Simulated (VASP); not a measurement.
# PaBr2 (I4/mmm) in VASP: a series of runs

The runs below take PaBr2 through single point, with PBEsol.

Program: VASP 6.6.1. These are calculated values, not measurements. Logs are shortened: lines on timing, memory, paths and dates and some standing lists are left out, and cuts for length are marked.

## 1. The cell of the first run

Symmetry: I4/mmm, No. 139, tetragonal system. The conventional cell has a = 3.502 Å, b = 3.502 Å, c = 13.449 Å, α = 90.00°, β = 90.00°, γ = 90.00°. Within 4.0 Å of Pa (site symmetry 4/mmm) lie 8 Br at 3.01 Å and 4 Pa at 3.50 Å. Within 4.2 Å of Br (site symmetry 4mm) lie 4 Pa at 3.01 Å and 9 Br at 3.44 to 4.12 Å.

## 2. Single point, PBEsol, collinear spin (27.49 Å³/atom)

INCAR reads:

```
SYSTEM = PaBr2
  ALGO = Normal
  EDIFF = 1E-7
  ENCUT = 520
  GGA = PS
  ISIF = 2
  ISMEAR = 0
  ISPIN = 2
  LASPH = .True.
  LCHARG = .False.
  LMAXMIX = 6
  LORBIT = 11
  LREAL = .False.
  LWAVE = .False.
  MAGMOM = 1.24 0 0
  NBANDS = 24
  NELM = 150
  PREC = Accurate
  SIGMA = 0.05
```

KPOINTS reads:

```
k-points
0
Gamma
  6 6 6
  0 0 0
```

POSCAR reads:

```
PaBr2
1.0
   -1.7510599688      1.7510599688      6.7244566728
    1.7510599688     -1.7510599688      6.7244566728
    1.7510599688      1.7510599688     -6.7244566728
Pa Br
1 2
Direct
    0.0000000000      0.0000000000      0.0000000000
    0.3722143831      0.3722143831      0.0000000000
    0.6277856169      0.6277856169      0.0000000000
```

Potentials or basis: VASP PAW PBE potentials, release 64 (Pa, Br).

Launch:

```
cat potpaw_PBE.64/Pa/POTCAR potpaw_PBE.64/Br/POTCAR > POTCAR
mpirun -np 1 vasp_std > vasp.out
```

OUTCAR:

```text
SYSTEM = PaBr2
   EDIFF = 1E-7
   ENCUT = 520
   GGA = PS
   ISIF = 2
   ISMEAR = 0
   ISPIN = 2
   LASPH = .True.
   LORBIT = 11
   LREAL = .False.
   NELM = 150
   PREC = Accurate

 ion  position               nearest neighbor table
   1  0.000  0.000  0.000-   3 3.01   3 3.01   3 3.01   2 3.01   2 3.01   2 3.01   3 3.01   2 3.01

   2  0.372  0.372  0.000-   1 3.01   1 3.01   1 3.01   1 3.01
   3  0.628  0.628  0.000-   1 3.01   1 3.01   1 3.01   1 3.01

  LATTYP: Found a body centered tetragonal cell.
 ALAT       =     3.5021199376
 C/A-ratio  =     3.8402206621

  Lattice vectors:

 A1 = (  -1.7510599688,   1.7510599688,   6.7244566728)
 A2 = (   1.7510599688,  -1.7510599688,   6.7244566728)
 A3 = (   1.7510599688,   1.7510599688,  -6.7244566728)

Analysis of symmetry for initial positions (statically):
=====================================================================
 Subroutine PRICEL returns:
 Original cell was already a primitive cell.

 Routine SETGRP: Setting up the symmetry group for a
 body centered tetragonal supercell.

 Subroutine GETGRP returns: Found 16 space group operations
 (whereof 16 operations were pure point group operations)
 out of a pool of 16 trial point group operations.

The static configuration has the point symmetry D_4h.

Analysis of symmetry for dynamics (positions and initial velocities):
=====================================================================
 Subroutine PRICEL returns:
 Original cell was already a primitive cell.

 Routine SETGRP: Setting up the symmetry group for a
 body centered tetragonal supercell.

 Subroutine GETGRP returns: Found 16 space group operations
 (whereof 16 operations were pure point group operations)
 out of a pool of 16 trial point group operations.

The dynamic configuration has the point symmetry D_4h.

Analysis of structural, dynamic, and magnetic symmetry:
=====================================================================
 Subroutine PRICEL returns:
 Original cell was already a primitive cell.

 Routine SETGRP: Setting up the symmetry group for a
 body centered tetragonal supercell.

 Subroutine GETGRP returns: Found 16 space group operations
 (whereof 16 operations were pure point group operations)
 out of a pool of 16 trial point group operations.

[... 115 lines left out ...]
   EMIN   =  10.00;   EMAX   =-10.00  energy-range for DOS
[... 5 lines left out ...]
     AMIX     =   0.40;   BMIX     =  1.00
     AMIX_MAG =   1.60;   BMIX_MAG =  1.00
  volume/ion in A,a.u.               =      27.49       185.52
  Fermi-wavevector in a.u.,A,eV,Ry     =   1.128296  2.132170 17.320919  1.273052
  Thomas-Fermi vector in A             =   2.264985
   LORBIT       =     11    0 simple, 1 ext, 2 COOP (PROOUT), +10 PAW based schemes
   GGA     = PS    functional components
   LHFCALC =     F    Hartree Fock is set to
   AEXX    =    0.0000 exact exchange contribution
   IVDW    =     0    specifies the selected vdW correction
   LEPSILON=     F    determine dielectric tensor
   LRPA    =     F    only Hartree local field effects (RPA)
 spin polarized calculation
 Gauss-broadening in eV      SIGMA  =   0.05
  energy-cutoff  :      520.00
  volume of cell :       82.47
 maximum number of plane-waves:      2270
 NGX is ok and might be reduce to    54
   NGX = 27   NGY = 27   NGZ = 27

 number of electron      27.0000000 magnetization       1.4486298

 Free energy of the ion-electron system (eV)
  ---------------------------------------------------
  ext. energy  EPLUGINS =         0.00000000
  ---------------------------------------------------
  free energy    TOTEN  =       -16.89136415 eV

  energy without entropy =      -16.88779128  energy(sigma->0) =      -16.88957771

 E-fermi :   7.1914     XC(G=0):  -9.8265

 val. band max:        7.1896111947   @ k =  -0.1667  -0.1667   0.1667
 cond. band min:       7.1942931303   @ k =   0.3333   0.1667   0.1667
 fundamental gap:      0.0046819355
 Fermi energy:         7.1913911548

 spin component 1

 k-point     1 :       0.0000    0.0000    0.0000
  band No.  band energies     occupation
      1     -35.6344      1.00000
      2     -13.1703      1.00000
      3     -11.5573      1.00000
      4     -11.5573      1.00000
      5     -10.7514      1.00000
      6      -9.2845      1.00000
[... 637 lines left out ...]
     23      10.3490      0.00000
     24      10.9947      0.00000

 [... further k-points ...]

 spin component 2

 k-point     1 :       0.0000    0.0000    0.0000
  band No.  band energies     occupation
      1     -34.9794      1.00000
      2     -12.7474      1.00000
      3     -11.0519      1.00000
      4     -11.0519      1.00000
      5     -10.7355      1.00000
      6      -9.1286      1.00000
[... 637 lines left out ...]
     23      10.6744      0.00000
     24      11.2906      0.00000

 [... further k-points ...]
[... 5 lines left out ...]
  --------------------------------------------------------------------------------------
  -------------------------------------------------------------------------------------
  Total       -0.2306719     -0.2306719     -0.1527608      0.0000000      0.0000000      0.0000000
  in kB       -4.4811146     -4.4811146     -2.9675854      0.0000000      0.0000000      0.0000000
  external PRESSURE =      -3.9766048 kB  Pullay stress =       0.0000000 kB

 VOLUME and BASIS-vectors are now :
 -----------------------------------------------------------------------------
  energy-cutoff  :      520.00
  volume of cell :       82.47
      direct lattice vectors                 reciprocal lattice vectors
    -1.751059969  1.751059969  6.724456673     0.000000000  0.285541334  0.074355450
     1.751059969 -1.751059969  6.724456673     0.285541334  0.000000000  0.074355450
     1.751059969  1.751059969 -6.724456673     0.285541334  0.285541334  0.000000000

 POSITION                                       TOTAL-FORCE (eV/Angst)
 -----------------------------------------------------------------------------------
      0.00000      0.00000      0.00000        -0.000000     -0.000000     -0.000000
      0.00000      0.00000      5.00588        -0.000000     -0.000000     -0.006719
      0.00000      0.00000      8.44303         0.000000      0.000000      0.006719
 -----------------------------------------------------------------------------------
    total drift:                               -0.000000     -0.000000      0.000000

  FREE ENERGIE OF THE ION-ELECTRON SYSTEM (eV)
  ---------------------------------------------------
  free  energy   TOTEN  =       -16.8913641523 eV

  energy  without entropy=      -16.8877912773  energy(sigma->0) =      -16.88957771

 total charge

# of ion       s       p       d       f       tot
--------------------------------------------------
    1        2.114   5.843   1.236   1.509  10.703
    2        1.604   3.226   0.041   0.000   4.871
    3        1.604   3.226   0.041   0.000   4.871
--------------------------------------------------
tot          5.322  12.296   1.318   1.509  20.445

 magnetization (x)

# of ion       s       p       d       f       tot
--------------------------------------------------
    1        0.020   0.026   0.131   1.071   1.248
    2       -0.000  -0.016   0.007   0.000  -0.009
    3       -0.000  -0.016   0.007   0.000  -0.009
--------------------------------------------------
tot          0.019  -0.005   0.145   1.071   1.230
```

OSZICAR:

```text
N       E                     dE             d eps       ncg     rms          rms(c)
DAV:   1     0.241188879287E+03    0.24119E+03   -0.11042E+04  2880   0.105E+03
DAV:   2     0.139765960349E+02   -0.22721E+03   -0.20795E+03  3312   0.249E+02
DAV:   3    -0.163416128464E+02   -0.30318E+02   -0.29055E+02  3832   0.999E+01
DAV:   4    -0.182688862250E+02   -0.19273E+01   -0.19208E+01  4760   0.240E+01
DAV:   5    -0.183024534676E+02   -0.33567E-01   -0.33512E-01  4200   0.257E+00    0.338E+01
DAV:   6    -0.170960860921E+02    0.12064E+01   -0.69145E+00  4616   0.208E+01    0.152E+01
DAV:   7    -0.170202137024E+02    0.75872E-01   -0.23603E+00  4192   0.100E+01    0.921E+00
DAV:   8    -0.169086082624E+02    0.11161E+00   -0.43490E-01  4448   0.483E+00    0.391E+00
DAV:   9    -0.168911138121E+02    0.17494E-01   -0.10382E-01  4640   0.201E+00    0.974E-01
DAV:  10    -0.168925128510E+02   -0.13990E-02   -0.13157E-02  4288   0.885E-01    0.476E-01
DAV:  11    -0.168912429245E+02    0.12699E-02   -0.60064E-03  4560   0.457E-01    0.293E-01
DAV:  12    -0.168912267869E+02    0.16138E-04   -0.54912E-04  4120   0.131E-01    0.150E-01
DAV:  13    -0.168913197172E+02   -0.92930E-04   -0.15254E-04  4552   0.836E-02    0.535E-02
DAV:  14    -0.168913544571E+02   -0.34740E-04   -0.72818E-05  4120   0.497E-02    0.240E-02
DAV:  15    -0.168913617267E+02   -0.72696E-05   -0.14320E-05  3600   0.233E-02    0.115E-02
DAV:  16    -0.168913633046E+02   -0.15779E-05   -0.28081E-06  4192   0.100E-02    0.718E-03
DAV:  17    -0.168913640930E+02   -0.78849E-06   -0.13038E-06  3784   0.640E-03    0.311E-03
DAV:  18    -0.168913641523E+02   -0.59219E-07   -0.19791E-07  3448   0.286E-03
   1 F= -.16891364E+02 E0= -.16889578E+02  d E =-.357287E-02  mag=     1.4485
```

stdout:

```text
POSCAR found type information on POSCAR PaBr
 POSCAR found :  2 types and       3 ions
 scaLAPACK will be used
 -----------------------------------------------------------------------------
|                                                                             |
|                                                                             |
|     You enforced a specific xc type in the INCAR file but a different       |
|     I HOPE YOU KNOW WHAT YOU ARE DOING!                                     |
|                                                                             |
 -----------------------------------------------------------------------------

 LDA part: xc-table for (Slater+PW92), standard interpolation
 POSCAR, INCAR and KPOINTS ok, starting setup
 FFT: planning ... GRIDC
 FFT: planning ... GRID_SOFT
 FFT: planning ... GRID
 WAVECAR not read
 entering main loop
```

Run time: 7.5 min. Hardware: 1 thread of AMD EPYC 7R13 (Zen 3), shared host; peak memory 0.53 GiB.

Results:

```
Free energy                                           : -16.8914 eV
Pressure                                              : -0.4 GPa
Largest force                                         : 0.007 eV/Å
Net moment                                            : 1.45 μB per cell
Site moments                                          : Pa +1.25; Br -0.01 μB
Valence electrons inside the program's atomic spheres : Pa 10.70; Br 4.87
```

Forces on the atoms (eV/Å):
```
Pa   0.000  0.000  0.000
Br   0.000  0.000 -0.007
Br   0.000  0.000  0.007
```

Levels at points of the mesh, in eV from the Fermi level:
Spin up:
| k point | band 10 | band 11 | band 12 | band 13 | band 14 | band 15 | band 16 | band 17 | band 18 | band 19 |
| --- | --- | --- | --- | --- | --- | --- | --- | --- | --- | --- |
| (0.00, 0.00, 0.00) | -4.33 | -4.16 | -4.16 | -2.51 | -0.49 | 0.06 | 0.21 | 0.21 | 0.41 | 0.68 |
| (0.50, 0.00, 0.00) | -5.01 | -4.76 | -4.23 | -1.45 | -0.18 | -0.07 | 0.10 | 0.44 | 0.87 | 1.02 |
| (0.50, 0.50, 0.00) | -6.09 | -5.79 | -4.47 | -0.15 | 0.04 | 0.05 | 0.67 | 0.76 | 0.77 | 1.01 |
| (0.50, 0.50, 0.50) | -4.64 | -4.30 | -4.30 | -2.52 | -0.47 | -0.21 | 0.20 | 0.20 | 0.41 | 0.65 |
Spin down:
| k point | band 11 | band 12 | band 13 | band 14 | band 15 | band 16 |
| --- | --- | --- | --- | --- | --- | --- |
| (0.00, 0.00, 0.00) | -4.10 | -4.10 | -2.00 | -0.06 | 0.51 | 0.79 |
| (0.50, 0.00, 0.00) | -4.70 | -4.19 | -0.96 | 0.33 | 0.55 | 0.75 |
| (0.50, 0.50, 0.00) | -5.74 | -4.43 | 0.28 | 0.91 | 0.91 | 1.13 |
| (0.50, 0.50, 0.50) | -4.24 | -4.24 | -2.02 | -0.04 | 0.22 | 0.77 |

Caveat: the PAW data sets were made with another functional, which shifts forces and pressure a little; spin-orbit coupling is left out, which moves the levels of the heavy elements.

## 3. Single point, PBEsol, collinear spin

This run uses another cell than the first one, of 27.60 Å³/atom.

INCAR reads:

```
PREC = Accurate
ENCUT = 520
EDIFF = 1E-6
ISMEAR = 0
SIGMA = 0.05
LREAL = F
LASPH = T
NELM = 150
ALGO = Fast
ISIF = 2
LWAVE = F
LCHARG = F
ISPIN = 2
MAGMOM = 2 0 0
LORBIT = 11
LMAXMIX = 6
GGA = PS
NBANDS = 24
```

KPOINTS reads:

```
regular mesh
0
Gamma
  6 6 6
```

POSCAR reads:

```
PaBr2
1.0
   -2.0374637531      2.0374637531      4.9867789551
    2.0374637531     -2.0374637531      4.9867789551
    2.0374637531      2.0374637531     -4.9867789551
Pa Br
1 2
Direct
    0.0000000000      0.0000000000      0.0000000000
    0.3353000000      0.3353000000      0.0000000000
    0.6647000000      0.6647000000      0.0000000000
```

Potentials or basis: VASP PAW PBE potentials, release 64 (Pa, Br).

Launch:

```
cat potpaw_PBE.64/Pa/POTCAR potpaw_PBE.64/Br/POTCAR > POTCAR
mpirun -np 1 vasp_std > vasp.out
```

OUTCAR:

```text
PREC = Accurate
   ENCUT = 520
   EDIFF = 1E-6
   ISMEAR = 0
   LREAL = F
   LASPH = T
   NELM = 150
   ISIF = 2
   ISPIN = 2
   LORBIT = 11
   GGA = PS

 ion  position               nearest neighbor table
   1  0.000  0.000  0.000-
   2  0.335  0.335  0.000-
   3  0.665  0.665  0.000-

  LATTYP: Found a body centered tetragonal cell.
 ALAT       =     4.0749275062
 C/A-ratio  =     2.4475424152
[... 1521 lines left out ...]
 -----------------------------------------------------------------------------
  energy-cutoff  :      520.00
  volume of cell :       82.81
      direct lattice vectors                 reciprocal lattice vectors
    -2.037463753  2.037463753  4.986778955     0.000000000  0.245403139  0.100265122
     2.037463753 -2.037463753  4.986778955     0.245403139  0.000000000  0.100265122
     2.037463753  2.037463753 -4.986778955     0.245403139  0.245403139  0.000000000

 POSITION                                       TOTAL-FORCE (eV/Angst)
 -----------------------------------------------------------------------------------
      0.00000      0.00000      0.00000         0.000000      0.000000      0.000000
      0.00000      0.00000      3.34413         0.000000      0.000000      0.558145
      0.00000      0.00000      6.62942        -0.000000     -0.000000     -0.558145
 -----------------------------------------------------------------------------------
    total drift:                                0.000000      0.000000     -0.000000

  FREE ENERGIE OF THE ION-ELECTRON SYSTEM (eV)
  ---------------------------------------------------
  free  energy   TOTEN  =       -15.7145370244 eV

  energy  without entropy=      -15.7063452014  energy(sigma->0) =      -15.71044111

 total charge

# of ion       s       p       d       f       tot
--------------------------------------------------
    1        2.079   5.765   0.746   1.766  10.356
    2        1.609   3.183   0.031   0.000   4.823
    3        1.609   3.183   0.031   0.000   4.823
--------------------------------------------------
tot          5.297  12.131   0.808   1.766  20.002

 magnetization (x)

# of ion       s       p       d       f       tot
--------------------------------------------------
    1        0.033   0.029   0.217   1.619   1.898
    2        0.002  -0.026   0.011   0.000  -0.013
    3        0.002  -0.026   0.011   0.000  -0.013
--------------------------------------------------
tot          0.037  -0.022   0.238   1.619   1.872
```

Run time: 7.9 min. Hardware: 1 thread of Intel Xeon Platinum 8488C (Sapphire Rapids), shared host; peak memory 0.49 GiB.

What came out:

```yaml
Free_energy: -15.7145 eV
Pressure: -8.3 GPa
Largest_force: 0.558 eV/Å
Net_moment: 2.36 μB per cell
Site_moments: Pa +1.90; Br -0.01 μB
Valence_electrons_inside_the_program's_atomic_spheres: Pa 10.36; Br 4.82
```

Forces on the atoms (eV/Å):
```
Pa   0.000  0.000  0.000
Br   0.000  0.000  0.558
Br   0.000  0.000 -0.558
```

Caveat: the cell stands under tension; the PAW data sets were made with another functional, which shifts forces and pressure a little; spin-orbit coupling is left out, which moves the levels of the heavy elements.
